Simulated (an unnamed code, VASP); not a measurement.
FeO in VASP and in the unnamed code

File INCAR:

```
PREC     = Accurate       # precision mode
ENCUT    = 520            # plane-wave cutoff, eV
EDIFF    = 1E-6           # SCF threshold, eV
ISMEAR   = -1             # smearing method
SIGMA    = 0.08           # smearing width, eV
LREAL    = False          # projectors in reciprocal space
LASPH    = True           # aspherical terms in the spheres
NELM     = 150            # most SCF steps
ALGO     = Normal         # electronic algorithm
ISIF     = 2              # what is computed and relaxed
LWAVE    = False          # write WAVECAR
LCHARG   = True           # write CHGCAR
ISPIN    = 2              # spin polarisation
MAGMOM   = 3 0            # initial moments
LORBIT   = 11             # projections on sites
LMAXMIX  = 4              # l up to which the mixer works
GGA      = PE             # functional
LELF     = True           # ELF
LVHAR    = True         
NBANDS   = 18             # bands
```

The input KPOINTS:

```
regular mesh
0
Gamma
  16 16 16
```

File POSCAR:

```
FeO
1.0
    0.0000000000      2.1331878732      2.1331878732
    2.1331878732      0.0000000000      2.1331878732
    2.1331878732      2.1331878732      0.0000000000
Fe O
1 1
Direct
    0.0000000000      0.0000000000      0.0000000000
    0.5000000000      0.5000000000      0.5000000000
```

Input for the unnamed code:

```yaml
crystal:
  lattice:
    - [0.0, 2.1331878732, 2.1331878732]
    - [2.1331878732, 0.0, 2.1331878732]
    - [2.1331878732, 2.1331878732, 0.0]
  atoms:
    - { symbol: Fe, position: [0.0, 0.0, 0.0], spin: 3.0 }
    - { symbol: O, position: [0.5, 0.5, 0.5] }
magnetization:
  spin_polarized: true
kpoints:
  mp_grid: { grid: [16, 16, 16] }
scf:
  occupations: { method: fermi_dirac, width: 0.08 }
hamiltonian:
  xc: pbe
  pseudopotentials: { kind: all_electron, lapw: { basis_error: 0.001 } }
output:
  forces: true
  stress: true
  eigenvalues: true
```

Change from the starting cell: volume scaled by 0.97.

Alike in both runs: task single point; functional PBE; k mesh 16 × 16 × 16; occupations fermi-dirac, width 0.08 eV; collinear spin.

|  | VASP | unnamed code |
| --- | --- | --- |
| version | VASP 6.6.1 | unnamed code |
| potentials or method | VASP PAW PBE potentials, release 64 (Fe, O), cutoff 520 eV | all-electron LAPW, scalar-relativistic |

VASP gave:

```
pressure (GPa)                                                : 6.1
net moment per atom (μB)                                      : 2.00
size of the moment on the site where the two differ most (μB) : 0.31
```

Task: Estimate the unnamed code's values.

Result: Pressure (GPa): 5.9; net moment per atom (μB): 2.00; size of the moment on the site where the two differ most (μB): 0.33.

Site moments also hang on the region over which each program counts them. The unnamed code ran all-electron here, and VASP with PAW potentials.
